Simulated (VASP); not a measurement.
Input of a VASP 6.6.1 run:

Contents of INCAR:

```
  PREC = Accurate
  ENCUT = 400
  EDIFF = 1E-6
  ISMEAR = 0
  SIGMA = 0.05
  LREAL = False
  LASPH = True
  NELM = 120
  ALGO = Normal
  ISIF = 2
  LWAVE = False
  LCHARG = False
  LDIPOL = True
  IDIPOL = 3
  DIPOL = 0.5 0.5 0.290
  GGA = PE
  IVDW = 12
  NBANDS = 18
  GGA_COMPAT = False
  NELMDL = -8
```

Contents of KPOINTS:

```
regular mesh
0
Gamma
  6 6 1
```

Contents of POSCAR:

```
InSbH2
1.0
    4.6453219063      0.0000000000      0.0000000000
   -2.3226609532      4.0229667796      0.0000000000
    0.0000000000      0.0000000000     18.7745581424
In Sb H
1 1 2
Direct
    0.3333333333      0.6666666667      0.2543100139
    0.6666666667      0.3333333333      0.2130542817
    0.2298055268      0.6149032630      0.3464559908
   -0.2298055268      0.3850967370      0.3464559908
```

Potentials or basis: VASP PAW PBE potentials, release 64 (In_d, Sb, H).

Command:

```bash
$ cat potpaw_PBE.64/In_d/POTCAR potpaw_PBE.64/Sb/POTCAR potpaw_PBE.64/H/POTCAR > POTCAR
$ mpirun -np 1 vasp_std > vasp.out
```

Task: Estimate the dispersion energy per atom.

Result: -0.101 eV.

Task: Predict the largest force.

Result: 2.136 eV/Å.

Task: What does it give for the band gap on the k mesh?

Result: 0.18 eV (least direct gap 0.45 eV).

Forces on the atoms (eV/Å):
```
In   0.239  0.138  0.945
Sb  -0.377 -0.218  1.075
H    0.153  0.088  0.116
H   -0.015 -0.009 -2.136
```

Caveat: spin-orbit coupling is left out, which moves the levels of the heavy elements.

Run time: the PBE+D3(BJ) single point behind this (4 atoms in its input) took 4 min of wall time on one MPI rank of Intel Xeon 8259CL. The host was shared with other jobs.
